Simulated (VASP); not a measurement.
# CuI (F-43m) in VASP: a series of runs, part 2 of 2

VASP 6.6.1. The steps go on from the part before.

## (3) Relaxation of cell and atoms, r2SCAN, target pressure -2 GPa, at which the enthalpy is minimised

This run uses another cell than the first one, of 27.32 Å³/atom.

Contents of POSCAR:

```
CuI
1.0
    3.0116971668      3.0116971668      0.0000000000
   -3.0116971668      3.0116971668      0.0000000000
    0.0000000000      3.0116971668      3.0116971668
Cu I
1 1
Direct
    0.7500000000      0.2500000000      0.5000000000
    0.0000000000      0.0000000000      0.0000000000
```

Contents of INCAR.step1:

```
ALGO = Normal
EDIFF = 1E-4
ENCUT = 600
GGA = PE
ISMEAR = 0
LASPH = True
LCHARG = False
LREAL = False
LWAVE = True
NELM = 80
PREC = Accurate
SIGMA = 0.01
```

Contents of INCAR.step2:

```
ALGO = Normal
EDIFF = 1E-6
EDIFFG = -0.002
ENCUT = 600
IBRION = 2
ISIF = 3
ISMEAR = 0
ISTART = 1
LASPH = True
LCHARG = False
LMIXTAU = True
LREAL = False
LWAVE = False
METAGGA = R2SCAN
NELM = 80
NSW = 100
PREC = Accurate
PSTRESS = -20.0
SIGMA = 0.01
```

Contents of KPOINTS:

```
k-points
0
Gamma
  6 6 6
```

Potentials or basis: VASP PAW PBE potentials, release 64 (Cu, I).

Started as:

```bash
> cat potpaw_PBE.64/Cu/POTCAR potpaw_PBE.64/I/POTCAR > POTCAR
> cp INCAR.step1 INCAR
> mpirun -np 1 vasp_std > vasp.out
> cp INCAR.step2 INCAR
> mpirun -np 1 vasp_std > vasp.out
```

OUTCAR:

```text
EDIFF = 1E-6
   EDIFFG = -0.002
   ENCUT = 600
   IBRION = 2
   ISIF = 3
   ISMEAR = 0
   ISTART = 1
   LASPH = True
   LREAL = False
   METAGGA = R2SCAN
   NELM = 80
   NSW = 100
   PREC = Accurate
   PSTRESS = -20.0

 ion  position               nearest neighbor table
   1  0.750  0.250  0.500-   2 2.61   2 2.61   2 2.61   2 2.61
   2  0.000  0.000  0.000-   1 2.61   1 2.61   1 2.61   1 2.61

  LATTYP: Found a face centered cubic cell.
 ALAT       =     6.0233943336

  Lattice vectors:

 A1 = (   0.0000000000,   3.0116971668,   3.0116971668)
 A2 = (   3.0116971668,   0.0000000000,   3.0116971668)
 A3 = (   3.0116971668,   3.0116971668,   0.0000000000)

Analysis of symmetry for initial positions (statically):
=====================================================================
 Subroutine PRICEL returns:
 Original cell was already a primitive cell.

 Routine SETGRP: Setting up the symmetry group for a
 face centered cubic supercell.

 Subroutine GETGRP returns: Found 24 space group operations
 (whereof 24 operations were pure point group operations)
 out of a pool of 48 trial point group operations.

The static configuration has the point symmetry T_d .

[... 143 lines left out ...]
--------------------------------------- Ionic step        1  -------------------------------------------

 number of electron      17.9999999 magnetization

 Free energy of the ion-electron system (eV)
  ---------------------------------------------------
  ext. energy  EPLUGINS =         0.00000000
  ---------------------------------------------------
  free energy    TOTEN  =       -35.79512891 eV

  energy without entropy =      -35.79512891  energy(sigma->0) =      -35.79512891

------------------------ aborting loop because EDIFF is reached ----------------------------------------

  FORCE on cell =-STRESS in cart. coord.  units (eV):
  Direction    XX          YY          ZZ          XY          YZ          ZX
  --------------------------------------------------------------------------------------
  -------------------------------------------------------------------------------------
  Total       -0.0202582     -0.0202582     -0.0202582     -0.0000000     -0.0000000      0.0000000
  in kB       -0.5940841     -0.5940841     -0.5940841     -0.0000000     -0.0000000      0.0000000
  external PRESSURE =      19.4059159 kB  Pullay stress =     -20.0000000 kB
[... 253 lines left out ...]
--------------------------------------- Ionic step        8  -------------------------------------------

 number of electron      18.0000011 magnetization

 Free energy of the ion-electron system (eV)
  ---------------------------------------------------
  ext. energy  EPLUGINS =         0.00000000
  ---------------------------------------------------
  free energy    TOTEN  =       -35.77596282 eV

  energy without entropy =      -35.77596282  energy(sigma->0) =      -35.77596282

 E-fermi :   4.0331     XC(G=0):  -9.2918

 val. band max:        3.9181065791   @ k =   0.0000   0.0000   0.0000
 cond. band min:       5.4417569105   @ k =   0.0000   0.0000   0.0000
 fundamental gap:      1.5236503314
 Fermi energy:         4.0331239244

 k-point     1 :       0.0000    0.0000    0.0000
  band No.  band energies     occupation
      1     -10.4362      2.00000
      2       0.2606      2.00000
      3       0.2606      2.00000
      4       0.2607      2.00000
      5       2.2142      2.00000
      6       2.2144      2.00000
      7       3.9179      2.00000
      8       3.9180      2.00000
      9       3.9181      2.00000
     10       5.4418      0.00000
     11       9.1985      0.00000
     12       9.1986      0.00000
     13       9.1986      0.00000
[... 271 lines left out ...]
  energy  without entropy=      -35.7759628180  energy(sigma->0) =      -35.77596282

  enthalpy is  TOTEN    =       -36.4942188496 eV   P V=       -0.7182560316

 reached required accuracy - stopping structural energy minimisation
```

OSZICAR.step1:

```text
N       E                     dE             d eps       ncg     rms          rms(c)
DAV:   1     0.103484872990E+03    0.10348E+03   -0.83729E+03   416   0.166E+03
DAV:   2     0.130501323860E+01   -0.10218E+03   -0.95969E+02   421   0.276E+02
DAV:   3    -0.555375843954E+01   -0.68588E+01   -0.67283E+01   569   0.803E+01
DAV:   4    -0.577119030894E+01   -0.21743E+00   -0.21724E+00   456   0.128E+01
DAV:   5    -0.578267219565E+01   -0.11482E-01   -0.11481E-01   614   0.344E+00    0.539E+00
DAV:   6    -0.570265221581E+01    0.80020E-01   -0.36146E+00   434   0.561E+01    0.349E+00
DAV:   7    -0.555471888282E+01    0.14793E+00   -0.81982E-01   466   0.333E+01    0.173E+00
DAV:   8    -0.555715458536E+01   -0.24357E-02   -0.50052E-02   612   0.386E+00    0.494E-01
DAV:   9    -0.555404484052E+01    0.31097E-02   -0.14787E-02   522   0.394E+00    0.156E-01
DAV:  10    -0.555421659794E+01   -0.17176E-03   -0.76215E-04   491   0.235E-01    0.683E-02
DAV:  11    -0.555424958978E+01   -0.32992E-04   -0.39123E-04   511   0.621E-01
   1 F= -.55542496E+01 E0= -.55542496E+01  d E =-.563329E-44
```

Run time: 4.1 min. Hardware: 1 thread of AMD EPYC 7R13 (Zen 3), shared host; peak memory 0.2 GiB.

Results:

```
Free energy                                                : -35.7760 eV
Relaxed volume                                             : 28.77 Å³/atom
Relaxed cell                                               : a = 4.333 Å, b = 4.333 Å, c = 4.333 Å, α = 60.00°, β = 60.00°, γ = 90.00°
Space group after relaxing (to 0.1 Å)                      : F-43m (No. 216)
Energy change on relaxing (the run minimises the enthalpy) : +9.6 meV/atom
Ionic steps                                                : 8
Pressure after relaxing                                    : -2.0 GPa
Band gap on the k mesh                                     : 1.52 eV
```

Step by step:
```tsv
step	energy change (eV)	largest force (eV/Å)	pressure (GPa)	volume (Å³)
1	0.0000	0.0000	-0.06	54.63
2	0.0162	0.0000	-1.83	57.29
3	0.0199	0.0000	-2.03	57.60
4	0.0192	0.0000	-1.97	57.54
5	0.0192	0.0000	-2.04	57.54
6	0.0192	0.0000	-1.97	57.54
7	0.0192	0.0000	-1.99	57.54
8	0.0192	0.0000	-1.99	57.54
```

Final structure:
```xyz
2
Lattice="3.0641 3.0641 0.0000 -3.0641 3.0641 0.0000 0.0000 3.0641 3.0641" Properties=species:S:1:pos:R:3 pbc="T T T"
Cu    1.5321    4.5962    1.5321
I     0.0000    0.0000    0.0000
```

Levels at points of the mesh, in eV from the valence-band top:
| k point | band 5 | band 6 | band 7 | band 8 | band 9 | band 10 | band 11 | band 12 | band 13 |
| --- | --- | --- | --- | --- | --- | --- | --- | --- | --- |
| (0.00, 0.00, 0.00) | -1.70 | -1.70 | 0.00 | 0.00 | 0.00 | 1.52 | 5.28 | 5.28 | 5.28 |
| (0.50, 0.00, 0.00) | -1.68 | -1.68 | -1.64 | -0.66 | -0.66 | 2.52 | 5.77 | 5.77 | 7.64 |
| (0.50, 0.50, 0.00) | -1.73 | -1.63 | -1.62 | -1.39 | -1.39 | 3.00 | 3.20 | 9.55 | 10.23 |

Caveat: the cell is relaxed towards a set pressure, so the run minimises the enthalpy, not the energy; the PAW data sets were made with another functional, which shifts forces and pressure a little; spin-orbit coupling is left out, which moves the levels of the heavy elements.
